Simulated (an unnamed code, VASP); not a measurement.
**One calculation of ZnS, two programs**

Contents of INCAR:

```
SYSTEM = ZnS
PREC     = Accurate       ! precision mode
ENCUT    = 520            ! plane-wave cutoff, eV
EDIFF    = 1E-6           ! SCF threshold, eV
ISMEAR   = -1             ! smearing method
SIGMA    = 0.02           ! smearing width, eV
LREAL    = Auto         
LASPH    = .True.         ! aspherical terms in the spheres
NELM     = 100            ! most SCF steps
ALGO     = Normal         ! electronic algorithm
ISIF     = 2              ! what is computed and relaxed
LWAVE    = .False.        ! write WAVECAR
LCHARG   = .False.        ! write CHGCAR
GGA      = PE             ! functional
IBRION   = 2              ! ionic algorithm
NSW      = 80             ! ionic steps
EDIFFG   = -0.02          ! ionic threshold
LUSENCCL = .False.
```

File KPOINTS:

```
regular mesh
0
Gamma
  8 8 2
  0 0 0
```

POSCAR

```
ZnS
1.0
    3.8200000000      0.0000000000      0.0000000000
   -1.9100000000      3.3082170425      0.0000000000
    0.0000000000      0.0000000000     24.9600000000
Zn S
8 8
Direct
    0.0000000000      0.0000000000      0.0000000000
    0.0000000000      0.0000000000      0.5000000000
    0.3333333333      0.6666666667      0.1250000000
    0.6666666667      0.3333333333      0.6250000000
    0.3333333333      0.6666666667      0.3750000000
    0.6666666667      0.3333333333      0.8750000000
    0.3333333333      0.6666666667      0.7500000000
    0.6666666667      0.3333333333      0.2500000000
    0.0000000000      0.0000000000      0.0938000000
    0.0000000000      0.0000000000      0.5938000000
    0.3333333333      0.6666666667      0.2188000000
    0.6666666667      0.3333333333      0.7188000000
    0.3333333333      0.6666666667      0.4688000000
    0.6666666667      0.3333333333      0.9688000000
    0.3333333333      0.6666666667      0.8438000000
    0.6666666667      0.3333333333      0.3438000000
```

Input for the unnamed code:

```yaml
crystal:
  lattice:
    - [3.82, 0.0, 0.0]
    - [-1.91, 3.3082170425, 0.0]
    - [0.0, 0.0, 24.96]
  atoms:
    - { symbol: Zn, position: [0.0, 0.0, 0.0] }
    - { symbol: Zn, position: [0.0, 0.0, 0.5] }
    - { symbol: Zn, position: [0.3333333333, 0.6666666667, 0.125] }
    - { symbol: Zn, position: [0.6666666667, 0.3333333333, 0.625] }
    - { symbol: Zn, position: [0.3333333333, 0.6666666667, 0.375] }
    - { symbol: Zn, position: [0.6666666667, 0.3333333333, 0.875] }
    - { symbol: Zn, position: [0.3333333333, 0.6666666667, 0.75] }
    - { symbol: Zn, position: [0.6666666667, 0.3333333333, 0.25] }
    - { symbol: S, position: [0.0, 0.0, 0.0938] }
    - { symbol: S, position: [0.0, 0.0, 0.5938] }
    - { symbol: S, position: [0.3333333333, 0.6666666667, 0.2188] }
    - { symbol: S, position: [0.6666666667, 0.3333333333, 0.7188] }
    - { symbol: S, position: [0.3333333333, 0.6666666667, 0.4688] }
    - { symbol: S, position: [0.6666666667, 0.3333333333, 0.9688] }
    - { symbol: S, position: [0.3333333333, 0.6666666667, 0.8438] }
    - { symbol: S, position: [0.6666666667, 0.3333333333, 0.3438] }
kpoints:
  mp_grid: { grid: [8, 8, 2] }
scf:
  occupations: { method: fermi_dirac, width: 0.02 }
hamiltonian:
  xc: pbe
  pseudopotentials: { kind: paw }
output:
  forces: true
  stress: true
  populations: true
  efg:
    quadrupole_moments_barn: { Zn: 0.122, S: -0.0694 }
    contact_densities: true
relax:
  f_tol: 0.02
  max_steps: 60
```

Alike in both runs: task relaxation of the atoms; functional PBE; k mesh 8 × 8 × 2; occupations fermi-dirac, width 0.02 eV; no spin polarisation.

|  | VASP | unnamed code |
| --- | --- | --- |
| version | VASP 6.6.1 | unnamed code |
| potentials or method | VASP PAW PBE potentials, release 64 (Zn, S) | plane-wave PAW, scalar-relativistic |
| plane-wave cutoff (eV) | 520 | 420 |
| valence electrons in the cell | 144 | 144 |

```tsv
	VASP	unnamed code	unnamed code less VASP
gap on the k mesh at the Fermi level, each at its own relaxed structure (eV)	2.14	2.13	-0.005
```

The unnamed code's warnings: stress scf threshold loose.

How long it took:

|  | unnamed code | VASP |
| --- | --- | --- |
| wall time | 95 s | not given |
| run on | 1 thread | 1 MPI rank |
| processor | Arm Neoverse V2 | AMD EPYC 7R13 (Zen 3) |
| GPUs | none | 1 NVIDIA H100 GPU |
| launch command | `dft run input.yaml --threads 1 --pin off --max-ram 2560MiB --backend cpu --events-out ev --progress --plain --runs-dir out` | `mpirun -np 1 vasp_std > vasp.out` |

Each run was timed once on a shared host, so it is rough. The unnamed code's time covers its whole relaxation, of 2 steps. The unnamed code was a development build.
